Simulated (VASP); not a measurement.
Here is a VASP 6.6.1 calculation.

The input INCAR:

```
  PREC = Accurate
  ENCUT = 600
  EDIFF = 1E-6
  ISMEAR = 0
  SIGMA = 0.02
  LREAL = False
  LASPH = True
  NELM = 120
  ALGO = Normal
  ISIF = 2
  LWAVE = False
  LCHARG = True
  GGA = PS
  LELF = True
  LVHAR = True
  NBANDS = 41
  GGA_COMPAT = False
```

The input KPOINTS:

```
Automatic mesh
0
Gamma
  12 12 2
```

The input POSCAR:

```
MgZn3Se3S
1.0
    4.0492073083      0.0000000000      0.0000000000
   -2.0246036541      3.5067163942      0.0000000000
    0.0000000000      0.0000000000     13.2359229413
Mg Zn Se S
1 3 3 1
Direct
    0.6666666667      0.3333333333      0.2405216042
    0.6666666667      0.3333333333      0.7523976847
    0.3333333333      0.6666666667      0.0042736978
    0.3333333333      0.6666666667      0.5017056040
    0.3333333333      0.6666666667      0.6898170172
    0.6666666667      0.3333333333      0.9406790118
    0.6666666667      0.3333333333      0.4379842694
    0.3333333333      0.6666666667      0.1826211111
```

Potentials or basis: VASP PAW PBE potentials, release 64 (Mg, Zn, Se, S).

Command:

```bash
$ cat potpaw_PBE.64/Mg/POTCAR potpaw_PBE.64/Zn/POTCAR potpaw_PBE.64/Se/POTCAR potpaw_PBE.64/S/POTCAR > POTCAR
$ mpirun -np 1 vasp_std > vasp.out
```

(1) What does it give for the largest force?

(2) Estimate the band gap on the k mesh.

(3) What does it give for the pressure?

## Answers

(1) 0.127 eV/Å.

(2) 1.38 eV.

(3) -2.5 GPa.

Caveat: the PAW data sets were made with another functional, which shifts forces and pressure a little.

Time and hardware: the PBEsol single point behind this (8 atoms in its input) took 10 min on one MPI rank of virtual AMD Turin. The host was shared with other jobs.
